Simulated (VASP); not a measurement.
# Ni3O (Im-3m) in VASP: a series of runs

Runs on Ni3O. Level: PBE. Tasks: relaxation of cell and atoms, single point.

All numbers are computed with VASP 6.6.1; they aren't measurements. Logs are shortened: lines on timing, memory, paths and dates and some standing lists are left out, and cuts for length are marked.

**1. The cell of the first run**

Symmetry: Im-3m, No. 229, cubic system. The conventional cell has a = 4.588 Å, b = 4.588 Å, c = 4.588 Å, α = 90.00°, β = 90.00°, γ = 90.00°. Within 3.0 Å of Ni (site symmetry 4/mmm) lie 4 Ni at 2.29 Å and 2 O at 2.29 Å. O (site symmetry m-3m) has 6 Ni at 2.29 Å within 3.0 Å.

The cell was generated, and may not be a known phase.

**2. Relaxation of cell and atoms, PBE, collinear spin, ferromagnetic start**

The input, INCAR:

```
SYSTEM = Ni3O
  PREC = Accurate
  ENCUT = 600
  EDIFF = 1E-7
  ISMEAR = 0
  SIGMA = 0.1
  LREAL = .FALSE.
  LASPH = .TRUE.
  NELM = 150
  ALGO = Normal
  ISIF = 3
  LWAVE = .FALSE.
  LCHARG = .FALSE.
  ISPIN = 2
  MAGMOM = 2 2 2 0
  LORBIT = 11
  LMAXMIX = 4
  GGA = PE
  IBRION = 2
  NSW = 90
  EDIFFG = -0.04
```

The input, KPOINTS:

```
Automatic mesh
0
G
  6 6 6
  0 0 0
```

The input, POSCAR:

```
Ni3O
1.0
   -2.2937728700      2.2937728700      2.2937728700
    2.2937728700     -2.2937728700      2.2937728700
    2.2937728700      2.2937728700     -2.2937728700
Ni O
3 1
Direct
    0.0000000000      0.5000000000      0.5000000000
    0.5000000000      0.0000000000      0.5000000000
    0.5000000000      0.5000000000      0.0000000000
    0.0000000000      0.0000000000      0.0000000000
```

Potentials or basis: VASP PAW PBE potentials, release 64 (Ni, O).

On the command line:

```bash
cat potpaw_PBE.64/Ni/POTCAR potpaw_PBE.64/O/POTCAR > POTCAR
mpirun -np 1 vasp_std > vasp.out
```

OUTCAR:

```text
SYSTEM = Ni3O
   PREC = Accurate
   ENCUT = 600
   EDIFF = 1E-7
   ISMEAR = 0
   LREAL = .FALSE.
   LASPH = .TRUE.
   NELM = 150
   ISIF = 3
   ISPIN = 2
   LORBIT = 11
   GGA = PE
   IBRION = 2
   NSW = 90
   EDIFFG = -0.04

 ion  position               nearest neighbor table
   1  0.000  0.500  0.500-   2 2.29   3 2.29   4 2.29   4 2.29   3 2.29   2 2.29
   2  0.500  0.000  0.500-   1 2.29   3 2.29   4 2.29   3 2.29   4 2.29   1 2.29
   3  0.500  0.500  0.000-   1 2.29   2 2.29   4 2.29   2 2.29   1 2.29   4 2.29
   4  0.000  0.000  0.000-   1 2.29   2 2.29   3 2.29   1 2.29   2 2.29   3 2.29

  LATTYP: Found a body centered cubic cell.
 ALAT       =     4.5875457400

  Lattice vectors:

 A1 = (  -2.2937728700,   2.2937728700,   2.2937728700)
 A2 = (   2.2937728700,  -2.2937728700,   2.2937728700)
 A3 = (   2.2937728700,   2.2937728700,  -2.2937728700)

Analysis of symmetry for initial positions (statically):
=====================================================================
 Subroutine PRICEL returns:
 Original cell was already a primitive cell.

 Routine SETGRP: Setting up the symmetry group for a
 body centered cubic supercell.

 Subroutine GETGRP returns: Found 48 space group operations
 (whereof 48 operations were pure point group operations)
 out of a pool of 48 trial point group operations.

The static configuration has the point symmetry O_h .

Analysis of symmetry for dynamics (positions and initial velocities):
=====================================================================
 Subroutine PRICEL returns:
 Original cell was already a primitive cell.

 Routine SETGRP: Setting up the symmetry group for a
 body centered cubic supercell.

 Subroutine GETGRP returns: Found 48 space group operations
 (whereof 48 operations were pure point group operations)
 out of a pool of 48 trial point group operations.

The dynamic configuration has the point symmetry O_h .

Analysis of structural, dynamic, and magnetic symmetry:
=====================================================================
 Subroutine PRICEL returns:
 Original cell was already a primitive cell.

 Routine SETGRP: Setting up the symmetry group for a
 body centered cubic supercell.

 Subroutine GETGRP returns: Found 48 space group operations
 (whereof 48 operations were pure point group operations)
 out of a pool of 48 trial point group operations.

The overall configuration has the point symmetry O_h .

 Subroutine INISYM returns: Found 48 space group operations
 (whereof 48 operations are pure point group operations),
 and found     1 'primitive' translations

----------------------------------------------------------------------------------------

                                     Primitive cell

  volume of cell :      48.2738

  direct lattice vectors                    reciprocal lattice vectors
    -2.293772870  2.293772870  2.293772870     0.000000000  0.217981478  0.217981478
     2.293772870 -2.293772870  2.293772870     0.217981478  0.000000000  0.217981478
     2.293772870  2.293772870 -2.293772870     0.217981478  0.217981478  0.000000000

  length of vectors
     3.972931152  3.972931152  3.972931152     0.308272362  0.308272362  0.308272362

  position of ions in fractional coordinates (direct lattice)
     0.000000000  0.500000000  0.500000000
     0.500000000  0.000000000  0.500000000
     0.500000000  0.500000000  0.000000000
     0.000000000  0.000000000  0.000000000

  ion indices of the primitive-cell ions
   primitive index   ion index
                 1           1
                 2           2
                 3           3
                 4           4

----------------------------------------------------------------------------------------

 KPOINTS: Automatic mesh

Automatic generation of k-mesh.
 Grid dimensions read from file:
 generate k-points for:    6    6    6

 Generating k-lattice:

  Cartesian coordinates                     Fractional coordinates (reciprocal lattice)
     0.000000000  0.036330246  0.036330246     0.166666667  0.000000000  0.000000000
     0.036330246  0.000000000  0.036330246     0.000000000  0.166666667  0.000000000
     0.036330246  0.036330246  0.000000000     0.000000000  0.000000000  0.166666667

  Length of vectors
     0.051378727  0.051378727  0.051378727

  Shift w.r.t. Gamma in fractional coordinates (k-lattice)
     0.000000000  0.000000000  0.000000000

 Subroutine IBZKPT returns following result:
 ===========================================

 Found     16 irreducible k-points:

 Following reciprocal coordinates:
            Coordinates               Weight
  0.000000  0.000000  0.000000      1.000000
  0.166667  0.000000  0.000000     12.000000
  0.333333  0.000000  0.000000     12.000000
  0.500000  0.000000  0.000000      6.000000
  0.166667  0.166667  0.000000     24.000000
  0.333333  0.166667  0.000000     48.000000
[... 8 lines left out ...]
  0.500000  0.500000  0.333333     12.000000
  0.500000  0.500000  0.500000      1.000000
   k-points           NKPTS =     16   k-points in BZ     NKDIM =     16   number of bands    NBANDS=     25
   number of dos      NEDOS =    301   number of ions     NIONS =      4
   total plane-waves  NPLWV =  32768
   dimension x,y,z NGX =    32 NGY =   32 NGZ =   32
   dimension x,y,z NGXF=    64 NGYF=   64 NGZF=   64
   ions per type =               3   1
   NGX,Y,Z   is equivalent  to a cutoff of  13.39, 13.39, 13.39 a.u.
   NGXF,Y,Z  is equivalent  to a cutoff of  26.78, 26.78, 26.78 a.u.
 SYSTEM =  Ni3O
   PREC   = accura    normal or accurate (medium, high low for compatibility)
   ISTART =      0    job   : 0-new  1-cont  2-samecut
   ICHARG =      2    charge: 1-file 2-atom 10-const
   ISPIN  =      2    spin polarized calculation?
   LNONCOLLINEAR =      F non collinear calculations
   LSORBIT =      F    spin-orbit coupling
   LASPH  =      T    aspherical Exc in radial PAW
   ENCUT  =  600.0 eV  44.10 Ry    6.64 a.u.   7.93  7.93  7.93*2*pi/ulx,y,z
   NELM   =    150;   NELMIN=  2; NELMDL= -5     # of ELM steps
   EDIFF  = 0.1E-06   stopping-criterion for ELM
   LREAL  =      F    real-space projection
   EDIFFG = -.4E-01   stopping-criterion for IOM
   NSW    =     90    number of steps for IOM
   IBRION =      2    ionic relax: 0-MD 1-quasi-New 2-CG
   NFREE  =      1    steps in history (QN), initial steepest desc. (CG)
   ISIF   =      3    stress and relaxation
   ISYM   =      2    0-nonsym 1-usesym 2-fastsym
   POTIM  = 0.5000    time-step for ionic-motion
   TEBEG  =    0.0;   TEEND  =   0.0 temperature during run
   PSTRESS=    0.0 pullay stress
   NELECT =      36.0000    total number of electrons
   NUPDOWN=      -1.0000    fix difference up-down
   EMIN   =  10.00;   EMAX   =-10.00  energy-range for DOS
   EFERMI =   0.00;   METHOD = LEGACY
   ISMEAR =     0;   SIGMA  =   0.10  broadening in eV -4-tet -1-fermi 0-gaus
   EFERMI_NEDOS =   21; number of points for ismear=-14 and -15
   IALGO  =     38    algorithm
   IMIX   =      4    mixing-type and parameters
     AMIX     =   0.40;   BMIX     =  1.00
     AMIX_MAG =   1.60;   BMIX_MAG =  1.00
  volume/ion in A,a.u.               =      12.07        81.44
  Fermi-wavevector in a.u.,A,eV,Ry     =   1.484586  2.805460 29.987166  2.203995
  Thomas-Fermi vector in A             =   2.598104
   LORBIT       =     11    0 simple, 1 ext, 2 COOP (PROOUT), +10 PAW based schemes
   GGA     = PE    functional components
   LHFCALC =     F    Hartree Fock is set to
   AEXX    =    0.0000 exact exchange contribution
   IVDW    =     0    specifies the selected vdW correction
   LEPSILON=     F    determine dielectric tensor
   LRPA    =     F    only Hartree local field effects (RPA)
 conjugate gradient relaxation of ions
 spin polarized calculation
 Gauss-broadening in eV      SIGMA  =   0.10
  energy-cutoff  :      600.00
  volume of cell :       48.27
 maximum number of plane-waves:      1638
   NGX = 15   NGY = 15   NGZ = 15

--------------------------------------- Ionic step        1  -------------------------------------------

 number of electron      36.0000041 magnetization       2.1826339

 Free energy of the ion-electron system (eV)
  ---------------------------------------------------
  ext. energy  EPLUGINS =         0.00000000
  ---------------------------------------------------
  free energy    TOTEN  =       -19.28217457 eV

  energy without entropy =      -19.24012576  energy(sigma->0) =      -19.26115017

------------------------ aborting loop because EDIFF is reached ----------------------------------------

  FORCE on cell =-STRESS in cart. coord.  units (eV):
  Direction    XX          YY          ZZ          XY          YZ          ZX
  --------------------------------------------------------------------------------------
  -------------------------------------------------------------------------------------
  Total       -2.2992224     -2.2992224     -2.2992224     -0.0000000     -0.0000000     -0.0000000
  in kB      -76.3098031    -76.3098031    -76.3098031     -0.0000000     -0.0000000     -0.0000000
  external PRESSURE =     -76.3098031 kB  Pullay stress =       0.0000000 kB
[... 61 lines left out ...]
  energy  without entropy=      -19.3147525310  energy(sigma->0) =      -19.33321807

--------------------------------------- Ionic step        3  -------------------------------------------

 number of electron      35.9999975 magnetization       1.8298178

 Free energy of the ion-electron system (eV)
  ---------------------------------------------------
  ext. energy  EPLUGINS =         0.00000000
  ---------------------------------------------------
  free energy    TOTEN  =       -19.35819446 eV

  energy without entropy =      -19.31876290  energy(sigma->0) =      -19.33847868

 E-fermi :   7.1118     XC(G=0): -12.2321

 val. band max:        7.1067060513   @ k =  -0.3333   0.3333   0.3333
 cond. band min:       7.1143500801   @ k =  -0.3333   0.5000   0.1667
 fundamental gap:      0.0076440287
 Fermi energy:         7.1117955418

 spin component 1

 k-point     1 :       0.0000    0.0000    0.0000
  band No.  band energies     occupation
      1     -11.5299      1.00000
      2       1.2560      1.00000
      3       3.2846      1.00000
      4       3.2846      1.00000
      5       3.2846      1.00000
      6       3.2985      1.00000
[... 437 lines left out ...]
     24      10.4631      0.00000
     25      19.1240      0.00000
 Fermi energy:         7.1117955418

 spin component 2

 k-point     1 :       0.0000    0.0000    0.0000
  band No.  band energies     occupation
      1     -11.4541      1.00000
      2       1.3572      1.00000
      3       3.3619      1.00000
      4       3.3619      1.00000
      5       3.3619      1.00000
      6       3.7007      1.00000
[... 468 lines left out ...]
  FREE ENERGIE OF THE ION-ELECTRON SYSTEM (eV)
  ---------------------------------------------------
  free  energy   TOTEN  =       -19.3581944622 eV

  energy  without entropy=      -19.3187629009  energy(sigma->0) =      -19.33847868

 reached required accuracy - stopping structural energy minimisation

 total charge

# of ion       s       p       d       tot
------------------------------------------
    1        0.457   0.366   8.396   9.219
    2        0.457   0.366   8.396   9.219
    3        0.457   0.366   8.396   9.219
    4        1.602   3.199   0.000   4.801
--------------------------------------------------
tot          2.972   4.299  25.187  32.458

 magnetization (x)

# of ion       s       p       d       tot
------------------------------------------
    1       -0.003  -0.007   0.606   0.596
    2       -0.003  -0.007   0.606   0.596
    3       -0.003  -0.007   0.606   0.596
    4        0.007   0.030   0.000   0.037
--------------------------------------------------
tot         -0.001   0.010   1.818   1.826
```

Wall time 2.3 min (1 thread of Intel Xeon 8481C, shared host); peak memory 0.22 GiB.

What came out:

* Free energy: -19.3582 eV
* Relaxed volume: 11.30 Å³/atom
* Relaxed cell: a = 3.887 Å, b = 3.887 Å, c = 3.887 Å, α = 109.47°, β = 109.47°, γ = 109.47°
* Space group after relaxing (to 0.1 Å): Im-3m (No. 229)
* Energy gained by relaxing: 19.0 meV/atom
* Ionic steps: 3
* Pressure after relaxing: 0.1 GPa
* Net moment: 1.83 μB per cell
* Site moments: Ni +0.60; O +0.04 μB
* Valence electrons inside the program's atomic spheres: Ni 9.22; O 4.80

The path:
```
step  energy change (eV)  largest force (eV/Å)  pressure (GPa)  volume (Å³)
   1              0.0000                0.0000           -7.63        48.27
   2             -0.0695                0.0000            2.47        44.37
   3             -0.0760                0.0000            0.11        45.21
```

Final structure:
```
CELL_PARAMETERS angstrom
-2.24414 2.24414 2.24414
2.24414 -2.24414 2.24414
2.24414 2.24414 -2.24414
ATOMIC_POSITIONS crystal
Ni 0.00000 0.50000 0.50000
Ni 0.50000 0.00000 0.50000
Ni 0.50000 0.50000 0.00000
O 0.00000 0.00000 0.00000
```

Levels at points of the mesh, in eV from the Fermi level:
Spin up:
| k point | band 15 | band 16 | band 17 | band 18 | band 19 | band 20 | band 21 | band 22 | band 23 | band 24 |
| --- | --- | --- | --- | --- | --- | --- | --- | --- | --- | --- |
| (0.00, 0.00, 0.00) | -1.05 | -1.05 | -0.49 | -0.49 | -0.49 | 0.65 | 5.89 | 5.89 | 5.89 | 11.59 |
| (0.50, 0.00, 0.00) | -1.25 | -1.03 | -0.67 | -0.64 | -0.49 | 0.35 | 2.30 | 4.35 | 7.50 | 8.72 |
| (0.50, 0.50, 0.50) | -0.89 | -0.89 | -0.47 | -0.47 | -0.47 | 3.34 | 3.34 | 3.34 | 3.35 | 3.35 |
Spin down:
```tsv
k point	band 14	band 15	band 16	band 17	band 18	band 19	band 20	band 21
(0.00, 0.00, 0.00)	-0.46	-0.14	-0.14	0.15	0.15	0.15	1.31	5.89
(0.50, 0.00, 0.00)	-1.10	-0.75	-0.52	-0.10	-0.03	0.02	1.13	2.67
(0.50, 0.50, 0.50)	-0.32	-0.04	-0.04	0.15	0.15	0.15	3.34	3.34
```

With open d or f shells a metallic result of PBE can be an artefact of self-interaction; +U or a hybrid may open a gap.

**3. Single point, PBE, collinear spin, ferromagnetic start**

This run uses another cell than the first one, of 11.38 Å³/atom.

The input, INCAR:

```
PREC = Accurate
ENCUT = 520
EDIFF = 1E-6
ISMEAR = 0
SIGMA = 0.1
LREAL = F
LASPH = T
NELM = 150
ALGO = Normal
ISIF = 2
LWAVE = F
LCHARG = T
ISPIN = 2
MAGMOM = 0.72 0.72 0.72 0
LORBIT = 11
LMAXMIX = 4
GGA = PE
LELF = T
LVHAR = T
NBANDS = 30
```

The input, KPOINTS:

```
Automatic mesh
0
Gamma
  14 14 14
```

The input, POSCAR:

```
Ni3O
1.0
   -2.2490610992      2.2490610992      2.2490610992
    2.2490610992     -2.2490610992      2.2490610992
    2.2490610992      2.2490610992     -2.2490610992
Ni O
3 1
Direct
    0.0000000000      0.5000000000      0.5000000000
    0.5000000000      0.0000000000      0.5000000000
    0.5000000000      0.5000000000      0.0000000000
    0.0000000000      0.0000000000      0.0000000000
```

Potentials or basis: VASP PAW PBE potentials, release 64 (Ni, O).

On the command line:

```bash
cat potpaw_PBE.64/Ni/POTCAR potpaw_PBE.64/O/POTCAR > POTCAR
mpirun -np 1 vasp_std > vasp.out
```

Wall time 5.7 min (1 thread of Intel Xeon 8481C, shared host); peak memory 0.33 GiB.

The run converged. Its results:

```
Free energy                                           : -19.3540 eV
Pressure                                              : -0.2 GPa
Net moment                                            : 2.08 μB per cell
Site moments                                          : Ni +0.68; O +0.05 μB
Valence electrons inside the program's atomic spheres : Ni 9.21; O 4.80
```

Levels at points of the mesh, in eV from the Fermi level:
Spin up:
```csv
k point,band 16,band 17,band 18,band 19,band 20,band 21,band 22,band 23
"(0.00, 0.00, 0.00)",-1.09,-0.55,-0.55,-0.55,0.54,5.85,5.85,5.85
"(0.50, 0.00, 0.00)",-1.08,-0.72,-0.69,-0.53,0.29,2.27,4.31,7.42
"(0.50, 0.50, 0.50)",-0.96,-0.53,-0.53,-0.53,3.26,3.26,3.33,3.33
```
Spin down:
| k point | band 13 | band 14 | band 15 | band 16 | band 17 | band 18 | band 19 | band 20 | band 21 | band 22 |
| --- | --- | --- | --- | --- | --- | --- | --- | --- | --- | --- |
| (0.00, 0.00, 0.00) | -0.53 | -0.42 | -0.09 | -0.09 | 0.16 | 0.16 | 0.16 | 1.34 | 5.85 | 5.85 |
| (0.50, 0.00, 0.00) | -1.16 | -1.08 | -0.73 | -0.50 | -0.09 | -0.02 | 0.05 | 1.17 | 2.69 | 4.43 |
| (0.50, 0.50, 0.50) | -0.78 | -0.27 | 0.01 | 0.01 | 0.16 | 0.16 | 0.16 | 3.33 | 3.33 | 3.33 |
